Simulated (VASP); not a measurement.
# AlN (P6_3mc) in VASP: a series of runs

AlN is run at these levels: PBEsol, HSE06, r2SCAN; tasks: single point.

Everything below comes from runs of VASP 6.6.1. Logs are shortened: lines on timing, memory, paths and dates and some standing lists are left out, and cuts for length are marked.

## (1) The cell of the first run

Symmetry: P6_3mc, No. 186, hexagonal system. Conventional cell: a = 3.183 Å, b = 3.183 Å, c = 4.911 Å, α = 90.00°, β = 90.00°, γ = 120.00°. Within 2.5 Å of Al (site symmetry 3m) lie 4 N at 1.91 to 1.92 Å. Within 2.5 Å of N (site symmetry 3m) lie 4 Al at 1.91 to 1.92 Å.

## (2) Single point, PBEsol

The input, INCAR:

```
PREC = Accurate
ENCUT = 520
EDIFF = 1E-6
ISMEAR = -1
SIGMA = 0.05
LREAL = F
LASPH = T
NELM = 120
ALGO = Normal
ISIF = 2
LWAVE = F
LCHARG = F
GGA = PS
NBANDS = 16
GGA_COMPAT = F
```

The input, KPOINTS:

```
regular mesh
0
Gamma
  6 6 4
```

The input, POSCAR:

```
AlN
1.0
    3.1827460636      0.0000000000      0.0000000000
   -1.5913730318      2.7563389449      0.0000000000
    0.0000000000      0.0000000000      4.9110434937
Al N
2 2
Direct
    0.6666670000      0.3333330000      0.4935930000
    0.3333330000      0.6666670000      0.9935930000
    0.3333330000      0.6666670000      0.3824070000
    0.6666670000      0.3333330000      0.8824070000
```

Potentials or basis: VASP PAW PBE potentials, release 64 (Al, N).

Launch:

```sh
> cat potpaw_PBE.64/Al/POTCAR potpaw_PBE.64/N/POTCAR > POTCAR
> mpirun -np 1 vasp_std > vasp.out
```

OUTCAR:

```text
PREC = Accurate
   ENCUT = 520
   EDIFF = 1E-6
   ISMEAR = -1
   LREAL = F
   LASPH = T
   NELM = 120
   ISIF = 2
   GGA = PS

 ion  position               nearest neighbor table
   1  0.667  0.333  0.494-   4 1.91   3 1.92   3 1.92   3 1.92   2 3.07   2 3.07   2 3.07   2 3.07
                             2 3.07   2 3.07
   2  0.333  0.667  0.994-   3 1.91   4 1.92   4 1.92   4 1.92   1 3.07   1 3.07   1 3.07   1 3.07
                             1 3.07   1 3.07
   3  0.333  0.667  0.382-   2 1.91   1 1.92   1 1.92   1 1.92
   4  0.667  0.333  0.882-   1 1.91   2 1.92   2 1.92   2 1.92

  LATTYP: Found a hexagonal cell.
 ALAT       =     3.1827460636
 C/A-ratio  =     1.5430208366

  Lattice vectors:

 A1 = (   3.1827460636,   0.0000000000,   0.0000000000)
 A2 = (  -1.5913730318,   2.7563389449,   0.0000000000)
 A3 = (   0.0000000000,   0.0000000000,   4.9110434937)

Analysis of symmetry for initial positions (statically):
=====================================================================
 Subroutine PRICEL returns:
 Original cell was already a primitive cell.

 Routine SETGRP: Setting up the symmetry group for a
 hexagonal supercell.

 Subroutine GETGRP returns: Found 12 space group operations
 (whereof  6 operations were pure point group operations)
 out of a pool of 24 trial point group operations.

The static configuration has the point symmetry C_3v.
 The point group associated with its full space group is C_6v.

Analysis of symmetry for dynamics (positions and initial velocities):
=====================================================================
 Subroutine PRICEL returns:
 Original cell was already a primitive cell.

 Routine SETGRP: Setting up the symmetry group for a
 hexagonal supercell.

 Subroutine GETGRP returns: Found 12 space group operations
 (whereof  6 operations were pure point group operations)
 out of a pool of 24 trial point group operations.

The dynamic configuration has the point symmetry C_3v.
 The point group associated with its full space group is C_6v.

 Subroutine INISYM returns: Found 12 space group operations
 (whereof  6 operations are pure point group operations),
 and found     1 'primitive' translations

----------------------------------------------------------------------------------------

                                     Primitive cell

  volume of cell :      43.0832

  direct lattice vectors                    reciprocal lattice vectors
     3.182746064  0.000000000  0.000000000     0.314194089  0.181400042  0.000000000
    -1.591373032  2.756338945  0.000000000     0.000000000  0.362800084  0.000000000
     0.000000000  0.000000000  4.911043494     0.000000000  0.000000000  0.203622713

  length of vectors
     3.182746064  3.182746064  4.911043494     0.362800084  0.362800084  0.203622713

  position of ions in fractional coordinates (direct lattice)
     0.666667000  0.333333000  0.493593000
     0.333333000  0.666667000  0.993593000
     0.333333000  0.666667000  0.382407000
     0.666667000  0.333333000  0.882407000

  ion indices of the primitive-cell ions
   primitive index   ion index
                 1           1
                 2           2
                 3           3
                 4           4

----------------------------------------------------------------------------------------

 KPOINTS: regular mesh

Automatic generation of k-mesh.
 Grid dimensions read from file:
 generate k-points for:    6    6    4

 Generating k-lattice:

  Cartesian coordinates                     Fractional coordinates (reciprocal lattice)
     0.052365682  0.030233340  0.000000000     0.166666667  0.000000000  0.000000000
     0.000000000  0.060466681  0.000000000     0.000000000  0.166666667  0.000000000
     0.000000000  0.000000000  0.050905678     0.000000000  0.000000000  0.250000000

  Length of vectors
     0.060466681  0.060466681  0.050905678

  Shift w.r.t. Gamma in fractional coordinates (k-lattice)
     0.000000000  0.000000000  0.000000000

 Subroutine IBZKPT returns following result:
 ===========================================

 Found     21 irreducible k-points:

 Following reciprocal coordinates:
            Coordinates               Weight
  0.000000  0.000000  0.000000      1.000000
  0.166667 -0.000000  0.000000      6.000000
  0.333333  0.000000  0.000000      6.000000
  0.500000 -0.000000  0.000000      3.000000
  0.166667  0.166667  0.000000      6.000000
  0.333333  0.166667  0.000000     12.000000
[... 13 lines left out ...]
  0.333333  0.166667  0.500000     12.000000
  0.333333  0.333333  0.500000      2.000000
   k-points           NKPTS =     21   k-points in BZ     NKDIM =     21   number of bands    NBANDS=     16
   number of dos      NEDOS =    301   number of ions     NIONS =      4
   total plane-waves  NPLWV =  23040
   dimension x,y,z NGX =    24 NGY =   24 NGZ =   40
   dimension x,y,z NGXF=    48 NGYF=   48 NGZF=   80
   ions per type =               2   2
   NGX,Y,Z   is equivalent  to a cutoff of  12.54, 12.54, 13.54 a.u.
   NGXF,Y,Z  is equivalent  to a cutoff of  25.07, 25.07, 27.08 a.u.
 SYSTEM =  unknown system
   PREC   = accura    normal or accurate (medium, high low for compatibility)
   ISTART =      0    job   : 0-new  1-cont  2-samecut
   ICHARG =      2    charge: 1-file 2-atom 10-const
   ISPIN  =      1    spin polarized calculation?
   LNONCOLLINEAR =      F non collinear calculations
   LSORBIT =      F    spin-orbit coupling
   LASPH  =      T    aspherical Exc in radial PAW
   ENCUT  =  520.0 eV  38.22 Ry    6.18 a.u.   5.92  5.92  9.13*2*pi/ulx,y,z
   NELM   =    120;   NELMIN=  2; NELMDL= -5     # of ELM steps
   EDIFF  = 0.1E-05   stopping-criterion for ELM
   LREAL  =      F    real-space projection
   EDIFFG = 0.1E-04   stopping-criterion for IOM
   NSW    =      0    number of steps for IOM
   IBRION =     -1    ionic relax: 0-MD 1-quasi-New 2-CG
   NFREE  =      0    steps in history (QN), initial steepest desc. (CG)
   ISIF   =      2    stress and relaxation
   ISYM   =      2    0-nonsym 1-usesym 2-fastsym
   POTIM  = 0.5000    time-step for ionic-motion
   TEBEG  =    0.0;   TEEND  =   0.0 temperature during run
   PSTRESS=    0.0 pullay stress
   NELECT =      16.0000    total number of electrons
   NUPDOWN=      -1.0000    fix difference up-down
   EMIN   =  10.00;   EMAX   =-10.00  energy-range for DOS
   EFERMI =   0.00;   METHOD = LEGACY
   ISMEAR =    -1;   SIGMA  =   0.05  broadening in eV -4-tet -1-fermi 0-gaus
   EFERMI_NEDOS =   21; number of points for ismear=-14 and -15
   IALGO  =     38    algorithm
   IMIX   =      4    mixing-type and parameters
     AMIX     =   0.40;   BMIX     =  1.00
     AMIX_MAG =   1.60;   BMIX_MAG =  1.00
  volume/ion in A,a.u.               =      10.77        72.69
  Fermi-wavevector in a.u.,A,eV,Ry     =   1.176735  2.223707 18.840061  1.384705
  Thomas-Fermi vector in A             =   2.313094
   LORBIT       =      0    0 simple, 1 ext, 2 COOP (PROOUT), +10 PAW based schemes
   GGA     = PS    functional components
   LHFCALC =     F    Hartree Fock is set to
   AEXX    =    0.0000 exact exchange contribution
   IVDW    =     0    specifies the selected vdW correction
   LEPSILON=     F    determine dielectric tensor
   LRPA    =     F    only Hartree local field effects (RPA)
 non-spin polarized calculation
  energy-cutoff  :      520.00
  volume of cell :       43.08
 maximum number of plane-waves:      1172
 NGX is ok and might be reduce to    24

 number of electron      16.0000004 magnetization

 Free energy of the ion-electron system (eV)
  ---------------------------------------------------
  ext. energy  EPLUGINS =         0.00000000
  ---------------------------------------------------
  free energy    TOTEN  =       -31.25674760 eV

  energy without entropy =      -31.25674760  energy(sigma->0) =      -31.25674760

 E-fermi :   7.0299     XC(G=0): -10.9722

 val. band max:        5.9889668863   @ k =   0.0000   0.0000   0.0000
 cond. band min:       9.6497635381   @ k =   0.0000   0.0000   0.0000
 fundamental gap:      3.6607966518
 Fermi energy:         7.0299198957

 k-point     1 :       0.0000    0.0000    0.0000
  band No.  band energies     occupation
      1      -9.2125      2.00000
      2      -6.9693      2.00000
      3      -0.0101      2.00000
      4       4.7361      2.00000
      5       4.7361      2.00000
      6       5.4910      2.00000
[... 8 lines left out ...]
     15      18.3095      0.00000
     16      19.2430      0.00000

 k-point     2 :       0.1667   -0.0000    0.0000
  band No.  band energies     occupation
      1      -8.8843      2.00000
      2      -6.8116      2.00000
      3       0.3841      2.00000
      4       3.3806      2.00000
      5       4.2416      2.00000
      6       4.3519      2.00000
[... 8 lines left out ...]
     15      17.8346      0.00000
     16      18.1187      0.00000

 k-point     3 :       0.3333    0.0000    0.0000
  band No.  band energies     occupation
      1      -8.0365      2.00000
      2      -6.5590      2.00000
      3       1.2886      2.00000
      4       1.4697      2.00000
      5       2.5304      2.00000
      6       3.7756      2.00000
[... 8 lines left out ...]
     15      17.6531      0.00000
     16      19.4673      0.00000

 k-point     4 :       0.5000   -0.0000    0.0000
  band No.  band energies     occupation
      1      -7.3471      2.00000
      2      -6.6185      2.00000
      3       0.4047      2.00000
      4       1.7559      2.00000
      5       2.4990      2.00000
      6       3.5364      2.00000
[... 8 lines left out ...]
     15      18.1375      0.00000
     16      20.6448      0.00000

 k-point     5 :       0.1667    0.1667    0.0000
  band No.  band energies     occupation
      1      -8.2904      2.00000
      2      -6.6006      2.00000
      3       1.1284      2.00000
      4       2.3533      2.00000
      5       2.3738      2.00000
      6       3.9942      2.00000
[... 8 lines left out ...]
     15      17.9952      0.00000
     16      19.1279      0.00000

 k-point     6 :       0.3333    0.1667    0.0000
  band No.  band energies     occupation
      1      -7.4154      2.00000
      2      -6.5551      2.00000
      3       0.8621      2.00000
      4       1.9281      2.00000
      5       2.3684      2.00000
      6       2.9249      2.00000
[... 8 lines left out ...]
     15      17.6892      0.00000
     16      19.9699      0.00000
[... 210 lines left out ...]
 k-point    18 :       0.5000   -0.0000    0.5000
  band No.  band energies     occupation
      1      -6.9498      2.00000
      2      -6.9498      2.00000
      3       0.2093      2.00000
      4       0.2093      2.00000
      5       4.2209      2.00000
      6       4.2209      2.00000
[... 8 lines left out ...]
     15      18.6651      0.00000
     16      18.6651      0.00000

 k-point    19 :       0.1667    0.1667    0.5000
  band No.  band energies     occupation
      1      -7.5385      2.00000
      2      -7.5385      2.00000
      3       1.5435      2.00000
      4       1.5435      2.00000
      5       3.9432      2.00000
      6       3.9432      2.00000
[... 8 lines left out ...]
     15      18.2482      0.00000
     16      18.2482      0.00000

 k-point    20 :       0.3333    0.1667    0.5000
  band No.  band energies     occupation
      1      -6.9672      2.00000
      2      -6.9672      2.00000
      3       0.6230      2.00000
      4       0.6230      2.00000
      5       3.1254      2.00000
      6       3.1254      2.00000
[... 8 lines left out ...]
     15      18.7866      0.00000
     16      18.7866      0.00000

 k-point    21 :       0.3333    0.3333    0.5000
  band No.  band energies     occupation
      1      -6.7618      2.00000
      2      -6.7618      2.00000
      3       0.8884      2.00000
      4       0.8884      2.00000
      5       1.9714      2.00000
      6       1.9714      2.00000
[... 8 lines left out ...]
     15      19.2769      0.00000
     16      19.2769      0.00000

------------------------ aborting loop because EDIFF is reached ----------------------------------------

  FORCE on cell =-STRESS in cart. coord.  units (eV):
  Direction    XX          YY          ZZ          XY          YZ          ZX
  --------------------------------------------------------------------------------------
  -------------------------------------------------------------------------------------
  Total       -2.4738404     -2.4738404      0.0028236      0.0000000      0.0000000     -0.0000000
  in kB      -91.9970417    -91.9970417      0.1050056      0.0000000      0.0000000     -0.0000000
  external PRESSURE =     -61.2963592 kB  Pullay stress =       0.0000000 kB

 VOLUME and BASIS-vectors are now :
 -----------------------------------------------------------------------------
  energy-cutoff  :      520.00
  volume of cell :       43.08
      direct lattice vectors                 reciprocal lattice vectors
     3.182746064  0.000000000  0.000000000     0.314194089  0.181400042  0.000000000
    -1.591373032  2.756338945  0.000000000     0.000000000  0.362800084  0.000000000
     0.000000000  0.000000000  4.911043494     0.000000000  0.000000000  0.203622713

 POSITION                                       TOTAL-FORCE (eV/Angst)
 -----------------------------------------------------------------------------------
      1.59137      0.91878      2.42406         0.000000      0.000000     -0.005504
     -0.00000      1.83756      4.87958         0.000000      0.000000     -0.005504
     -0.00000      1.83756      1.87802        -0.000000      0.000000      0.005504
      1.59137      0.91878      4.33354         0.000000     -0.000000      0.005504
 -----------------------------------------------------------------------------------
    total drift:                               -0.000865      0.000500     -0.000510

  FREE ENERGIE OF THE ION-ELECTRON SYSTEM (eV)
  ---------------------------------------------------
  free  energy   TOTEN  =       -31.2567476045 eV

  energy  without entropy=      -31.2567476045  energy(sigma->0) =      -31.25674760
```

Run time: 10 s. Hardware: 1 thread of Intel Xeon 8481C, shared host; peak memory 0.15 GiB.

Results:

```
Free energy            : -31.2567 eV
Pressure               : -6.1 GPa
Largest force          : 0.006 eV/Å
Band gap on the k mesh : 3.66 eV
```

Forces on the atoms (eV/Å):
```
Al   0.000  0.000 -0.006
Al   0.000  0.000 -0.006
N    0.000  0.000  0.006
N    0.000  0.000  0.006
```

Stress tensor (GPa, compression positive):
```
-9.20  0.00  0.00
 0.00 -9.20  0.00
 0.00  0.00  0.01
```

Levels at points of the mesh, in eV from the valence-band top:
```
           k point  band 5  band 6  band 7  band 8  band 9  band 10  band 11  band 12
(0.00, 0.00, 0.00)   -1.25   -0.50   -0.50    0.00    3.66     5.77    10.26    10.26
(0.50, 0.00, 0.00)   -3.49   -2.45   -1.91   -0.90    5.19     5.68     7.60     9.75
(0.00, 0.00, 0.50)   -0.89   -0.89   -0.89   -0.89    5.81     5.81     9.91     9.91
(0.50, 0.00, 0.50)   -1.77   -1.77   -1.42   -1.42    4.98     4.98     8.76     8.76
```

Caveat: the stress differs along the axes, from -9 to 0 GPa; the PAW data sets were made with another functional, which shifts forces and pressure a little.

(Part 1 of 2 ends here.)
